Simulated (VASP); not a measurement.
# Pt (Fm-3m) in VASP: a series of runs

The runs below take Pt through single point, relaxation of cell and atoms, with LDA.

Program: VASP 6.6.1. These are calculated values, not measurements. Logs are shortened: lines on timing, memory, paths and dates and some standing lists are left out, and cuts for length are marked.

## 1. The cell of the first run

Symmetry: Fm-3m, No. 225, cubic system. Conventional cell: a = 3.891 Å, b = 3.891 Å, c = 3.891 Å, α = 90.00°, β = 90.00°, γ = 90.00°. Within 3.6 Å of Pt (site symmetry m-3m) lie 12 Pt at 2.75 Å.

## 2. Single point, LDA

INCAR reads:

```
PREC = Accurate
ENCUT = 500
EDIFF = 1E-6
ISMEAR = 0
SIGMA = 0.1
LREAL = F
LASPH = T
NELM = 120
ALGO = Normal
ISIF = 2
LWAVE = F
LCHARG = F
NBANDS = 11
GGA_COMPAT = F
```

KPOINTS reads:

```
Automatic mesh
0
Gamma
  8 8 8
```

POSCAR reads:

```
Pt
1.0
    0.0000000000      1.9456504816      1.9456504816
    1.9456504816      0.0000000000      1.9456504816
    1.9456504816      1.9456504816      0.0000000000
Pt
1
Direct
    0.0000000000      0.0000000000      0.0000000000
```

Potentials or basis: VASP PAW LDA potentials, release 64 (Pt).

The run is started by

```
cat potpaw_LDA.64/Pt/POTCAR > POTCAR
mpirun -np 1 vasp_std > vasp.out
```

OUTCAR:

```text
PREC = Accurate
   ENCUT = 500
   EDIFF = 1E-6
   ISMEAR = 0
   LREAL = F
   LASPH = T
   NELM = 120
   ISIF = 2

 ion  position               nearest neighbor table
   1  0.000  0.000  0.000-

  LATTYP: Found a face centered cubic cell.
 ALAT       =     3.8913009632

  Lattice vectors:

 A1 = (   0.0000000000,   1.9456504816,   1.9456504816)
 A2 = (   1.9456504816,   0.0000000000,   1.9456504816)
 A3 = (   1.9456504816,   1.9456504816,   0.0000000000)

Analysis of symmetry for initial positions (statically):
=====================================================================
 Subroutine PRICEL returns:
 Original cell was already a primitive cell.

 Routine SETGRP: Setting up the symmetry group for a
 face centered cubic supercell.

 Subroutine GETGRP returns: Found 48 space group operations
 (whereof 48 operations were pure point group operations)
 out of a pool of 48 trial point group operations.

The static configuration has the point symmetry O_h .

Analysis of symmetry for dynamics (positions and initial velocities):
=====================================================================
 Subroutine PRICEL returns:
 Original cell was already a primitive cell.

 Routine SETGRP: Setting up the symmetry group for a
 face centered cubic supercell.

 Subroutine GETGRP returns: Found 48 space group operations
 (whereof 48 operations were pure point group operations)
 out of a pool of 48 trial point group operations.

The dynamic configuration has the point symmetry O_h .

 Subroutine INISYM returns: Found 48 space group operations
 (whereof 48 operations are pure point group operations),
 and found     1 'primitive' translations

----------------------------------------------------------------------------------------

                                     Primitive cell

  volume of cell :      14.7307

  direct lattice vectors                    reciprocal lattice vectors
     0.000000000  1.945650482  1.945650482    -0.256983464  0.256983464  0.256983464
     1.945650482  0.000000000  1.945650482     0.256983464 -0.256983464  0.256983464
     1.945650482  1.945650482  0.000000000     0.256983464  0.256983464 -0.256983464

  length of vectors
     2.751565299  2.751565299  2.751565299     0.445108416  0.445108416  0.445108416

  position of ions in fractional coordinates (direct lattice)
     0.000000000  0.000000000  0.000000000

  ion indices of the primitive-cell ions
   primitive index   ion index
                 1           1

[... 78 lines left out ...]
   ISYM   =      2    0-nonsym 1-usesym 2-fastsym
   POTIM  = 0.5000    time-step for ionic-motion
   TEBEG  =    0.0;   TEEND  =   0.0 temperature during run
   PSTRESS=    0.0 pullay stress
   NELECT =      10.0000    total number of electrons
   NUPDOWN=      -1.0000    fix difference up-down
   EMIN   =  10.00;   EMAX   =-10.00  energy-range for DOS
   EFERMI =   0.00;   METHOD = LEGACY
   ISMEAR =     0;   SIGMA  =   0.10  broadening in eV -4-tet -1-fermi 0-gaus
   EFERMI_NEDOS =   21; number of points for ismear=-14 and -15
   IALGO  =     38    algorithm
   IMIX   =      4    mixing-type and parameters
     AMIX     =   0.40;   BMIX     =  1.00
     AMIX_MAG =   1.60;   BMIX_MAG =  1.00
  volume/ion in A,a.u.               =      14.73        99.41
  Fermi-wavevector in a.u.,A,eV,Ry     =   1.438799  2.718935 28.165984  2.070141
  Thomas-Fermi vector in A             =   2.557725
   LORBIT       =      0    0 simple, 1 ext, 2 COOP (PROOUT), +10 PAW based schemes
   GGA     = CA    functional components
   LHFCALC =     F    Hartree Fock is set to
   AEXX    =    0.0000 exact exchange contribution
   IVDW    =     0    specifies the selected vdW correction
   LEPSILON=     F    determine dielectric tensor
   LRPA    =     F    only Hartree local field effects (RPA)
 non-spin polarized calculation
 Gauss-broadening in eV      SIGMA  =   0.10
  energy-cutoff  :      500.00
  volume of cell :       14.73
 maximum number of plane-waves:       388
   NGX =  9   NGY =  9   NGZ =  9

 number of electron      10.0000000 magnetization

 Free energy of the ion-electron system (eV)
  ---------------------------------------------------
  ext. energy  EPLUGINS =         0.00000000
  ---------------------------------------------------
  free energy    TOTEN  =        -7.49781621 eV

  energy without entropy =       -7.48919863  energy(sigma->0) =       -7.49350742

 E-fermi :  11.5403     XC(G=0): -13.8292

 val. band max:       11.3832804545   @ k =  -0.3750   0.3750   0.0000
 cond. band min:      11.5409676255   @ k =  -0.2500   0.1250   0.0000
 fundamental gap:      0.1576871710
 Fermi energy:        11.5402807374

 k-point     1 :       0.0000    0.0000    0.0000
  band No.  band energies     occupation
      1       1.0933      2.00000
      2       7.6109      2.00000
      3       7.6109      2.00000
      4       7.6109      2.00000
      5       9.8831      2.00000
      6       9.8831      2.00000
      7      26.1609      0.00000
      8      31.2139      0.00000
      9      31.2139      0.00000
     10      31.2139      0.00000
     11      36.7623      0.00000
[... 309 lines left out ...]
 k-point    24 :      -0.3750    0.2500    0.1250
  band No.  band energies     occupation
      1       5.2956      2.00000
      2       6.5567      2.00000
      3       7.9804      2.00000
      4       8.7690      2.00000
      5      11.3702      1.98385
      6      16.0865      0.00000
      7      17.2302      0.00000
      8      26.5260      0.00000
      9      26.8247      0.00000
     10      30.8462      0.00000
     11      38.0369      0.00000

 [... further k-points ...]

------------------------ aborting loop because EDIFF is reached ----------------------------------------

  FORCE on cell =-STRESS in cart. coord.  units (eV):
  Direction    XX          YY          ZZ          XY          YZ          ZX
  --------------------------------------------------------------------------------------
  -------------------------------------------------------------------------------------
  Total        0.0676714      0.0676714      0.0676714      0.0000000      0.0000000      0.0000000
  in kB        7.3602323      7.3602323      7.3602323      0.0000000      0.0000000      0.0000000
  external PRESSURE =       7.3602323 kB  Pullay stress =       0.0000000 kB

 VOLUME and BASIS-vectors are now :
 -----------------------------------------------------------------------------
  energy-cutoff  :      500.00
  volume of cell :       14.73
      direct lattice vectors                 reciprocal lattice vectors
     0.000000000  1.945650482  1.945650482    -0.256983464  0.256983464  0.256983464
     1.945650482  0.000000000  1.945650482     0.256983464 -0.256983464  0.256983464
     1.945650482  1.945650482  0.000000000     0.256983464  0.256983464 -0.256983464

 POSITION                                       TOTAL-FORCE (eV/Angst)
 -----------------------------------------------------------------------------------
      0.00000      0.00000      0.00000        -0.000000     -0.000000     -0.000000
 -----------------------------------------------------------------------------------
    total drift:                                0.000000     -0.000000     -0.000000

  FREE ENERGIE OF THE ION-ELECTRON SYSTEM (eV)
  ---------------------------------------------------
  free  energy   TOTEN  =        -7.4978162128 eV

  energy  without entropy=       -7.4891986321  energy(sigma->0) =       -7.49350742
```

OSZICAR:

```text
N       E                     dE             d eps       ncg     rms          rms(c)
DAV:   1     0.388639744269E+02    0.38864E+02   -0.51719E+03   654   0.821E+02
DAV:   2    -0.728279259019E+01   -0.46147E+02   -0.44616E+02   737   0.178E+02
DAV:   3    -0.794980357159E+01   -0.66701E+00   -0.65680E+00   742   0.203E+01
DAV:   4    -0.795211047597E+01   -0.23069E-02   -0.23068E-02   742   0.141E+00
DAV:   5    -0.795212787658E+01   -0.17401E-04   -0.17401E-04   746   0.112E-01    0.141E+01
DAV:   6    -0.755330617313E+01    0.39882E+00   -0.86356E-01   692   0.746E+00    0.721E+00
DAV:   7    -0.750279018414E+01    0.50516E-01   -0.16301E-01   746   0.314E+00    0.255E+00
DAV:   8    -0.749805338547E+01    0.47368E-02   -0.63205E-03   695   0.759E-01    0.648E-01
DAV:   9    -0.749781236417E+01    0.24102E-03   -0.12476E-04   716   0.108E-01    0.217E-02
DAV:  10    -0.749781610642E+01   -0.37422E-05   -0.24896E-06   739   0.109E-02    0.275E-03
DAV:  11    -0.749781621281E+01   -0.10640E-06   -0.55150E-08   394   0.202E-03
   1 F= -.74978162E+01 E0= -.74935074E+01  d E =-.861758E-02
```

stdout:

```text
POSCAR found type information on POSCAR Pt
 POSCAR found :  1 types and       1 ions
 scaLAPACK will be used
 LDA part: xc-table for (Slater(with rela. corr.)+CA(PZ))
 , standard interpolation
 POSCAR, INCAR and KPOINTS ok, starting setup
 FFT: planning ... GRIDC
 FFT: planning ... GRID_SOFT
 FFT: planning ... GRID
 WAVECAR not read
 entering main loop
```

It took 3.9 s on 1 thread of Intel Xeon 8481C, shared host; peak memory 0.12 GiB.

Results:

```
Free energy            : -7.4978 eV
Pressure               : 0.7 GPa
Band gap on the k mesh : zero (bands 5 and 6 overlap by 2.31 eV)
```

Caveat: spin-orbit coupling is left out, which moves the levels of the heavy elements.

## 3. Relaxation of cell and atoms, LDA

INCAR reads:

```
SYSTEM = Pt
ALGO = Normal ; EDIFF = 1E-7
EDIFFG = -0.002 ; ENCUT = 500
GGA = CA ; GGA_COMPAT = .False.
IBRION = 2 ; ISIF = 3
ISMEAR = 0 ; LASPH = .True.
LCHARG = .False. ; LREAL = .False.
LWAVE = .False. ; NELM = 120
NELMIN = 4 ; NSW = 100
PREC = Accurate ; SIGMA = 0.1
```

KPOINTS reads:

```
k-points
0
Gamma
  18 18 18
  0 0 0
```

POSCAR is that of step 2.

Potentials or basis: VASP PAW LDA potentials, release 64 (Pt).

The run is started by

```
cat potpaw_LDA.64/Pt/POTCAR > POTCAR
mpirun -np 1 vasp_std > vasp.out
```

OUTCAR:

```text
SYSTEM = Pt
   EDIFF = 1E-7
   EDIFFG = -0.002
   ENCUT = 500
   GGA = CA
   IBRION = 2
   ISIF = 3
   ISMEAR = 0
   LASPH = .True.
   LREAL = .False.
   NELM = 120
   NELMIN = 4
   NSW = 100
   PREC = Accurate

 ion  position               nearest neighbor table
   1  0.000  0.000  0.000-

  LATTYP: Found a face centered cubic cell.
 ALAT       =     3.8913009632

  Lattice vectors:

 A1 = (   0.0000000000,   1.9456504816,   1.9456504816)
 A2 = (   1.9456504816,   0.0000000000,   1.9456504816)
 A3 = (   1.9456504816,   1.9456504816,   0.0000000000)

Analysis of symmetry for initial positions (statically):
=====================================================================
 Subroutine PRICEL returns:
 Original cell was already a primitive cell.

 Routine SETGRP: Setting up the symmetry group for a
 face centered cubic supercell.

 Subroutine GETGRP returns: Found 48 space group operations
 (whereof 48 operations were pure point group operations)
 out of a pool of 48 trial point group operations.

The static configuration has the point symmetry O_h .

Analysis of symmetry for dynamics (positions and initial velocities):
=====================================================================
 Subroutine PRICEL returns:
 Original cell was already a primitive cell.
[... 165 lines left out ...]
  external PRESSURE =      13.6057984 kB  Pullay stress =       0.0000000 kB
[... 57 lines left out ...]
--------------------------------------- Ionic step        3  -------------------------------------------

 number of electron      10.0000000 magnetization

 Free energy of the ion-electron system (eV)
  ---------------------------------------------------
  ext. energy  EPLUGINS =         0.00000000
  ---------------------------------------------------
  free energy    TOTEN  =        -7.50706222 eV

  energy without entropy =       -7.49670978  energy(sigma->0) =       -7.50188600

 E-fermi :  11.5180     XC(G=0): -13.7986

 val. band max:       11.5131885920   @ k =  -0.3333   0.3889   0.1111
 cond. band min:      11.5307695423   @ k =   0.3889   0.2222   0.0000
 fundamental gap:      0.0175809503
 Fermi energy:        11.5179746079

 k-point     1 :       0.0000    0.0000    0.0000
  band No.  band energies     occupation
      1       1.0534      2.00000
      2       7.5754      2.00000
      3       7.5754      2.00000
      4       7.5754      2.00000
      5       9.8370      2.00000
      6       9.8370      2.00000
      7      26.0806      0.00000
      8      31.1103      0.00000
      9      31.1103      0.00000
[... 265 lines left out ...]
 k-point    24 :      -0.2222    0.0556    0.0000
  band No.  band energies     occupation
      1       3.1298      2.00000
      2       7.0713      2.00000
      3       7.9863      2.00000
      4       8.0551      2.00000
      5       9.6234      2.00000
      6      10.3323      2.00000
      7      25.2924      0.00000
      8      28.1035      0.00000
      9      32.7355      0.00000

 [... further k-points ...]

------------------------ aborting loop because EDIFF is reached ----------------------------------------

  FORCE on cell =-STRESS in cart. coord.  units (eV):
  Direction    XX          YY          ZZ          XY          YZ          ZX
  --------------------------------------------------------------------------------------
  -------------------------------------------------------------------------------------
  Total       -0.0006427     -0.0006427     -0.0006427     -0.0000000      0.0000000      0.0000000
  in kB       -0.0695934     -0.0695934     -0.0695934     -0.0000000      0.0000000      0.0000000
  external PRESSURE =      -0.0695934 kB  Pullay stress =       0.0000000 kB
[... 16 lines left out ...]
  FREE ENERGIE OF THE ION-ELECTRON SYSTEM (eV)
  ---------------------------------------------------
  free  energy   TOTEN  =        -7.5070622178 eV

  energy  without entropy=       -7.4967097825  energy(sigma->0) =       -7.50188600

 reached required accuracy - stopping structural energy minimisation
```

Run time: 34 s. Hardware: 1 thread of Intel Xeon 8481C, shared host; peak memory 0.15 GiB.

Results:

- Free energy: -7.5071 eV
- Relaxed volume: 14.80 Å³/atom
- Relaxed cell: a = 2.756 Å, b = 2.756 Å, c = 2.756 Å, α = 60.00°, β = 60.00°, γ = 60.00°
- Space group after relaxing (to 0.1 Å): Fm-3m (No. 225)
- Energy gained by relaxing: 0.3 meV/atom
- Ionic steps: 3
- Pressure after relaxing: 0.0 GPa
- Band gap on the k mesh: zero (bands 5 and 6 overlap by 2.30 eV)

Step by step:
```
step  energy change (eV)  largest force (eV/Å)  pressure (GPa)  volume (Å³)
   1              0.0000                0.0000            1.36        14.73
   2              0.0023                0.0000           -4.03        15.00
   3             -0.0003                0.0000           -0.01        14.80
```

Final structure:
```
CELL_PARAMETERS angstrom
0.00000 1.94852 1.94852
1.94852 0.00000 1.94852
1.94852 1.94852 0.00000
ATOMIC_POSITIONS crystal
Pt 0.00000 0.00000 0.00000
```

Levels at points of the mesh, in eV from the Fermi level:
```
           k point  band 1  band 2  band 3  band 4  band 5  band 6  band 7  band 8  band 9
(0.00, 0.00, 0.00)  -10.46   -3.94   -3.94   -3.94   -1.68   -1.68   14.56   19.59   19.59
(0.50, 0.00, 0.00)   -7.57   -4.00   -4.00   -0.56    0.04    0.04    5.97   14.14   19.02
(0.50, 0.50, 0.00)   -7.31   -6.86    0.03    0.51    0.51    1.73    9.07   11.39   11.39
```

Caveat: spin-orbit coupling is left out, which moves the levels of the heavy elements.

The gap in the log of VASP goes by the Fermi energy; the results here count the filled bands.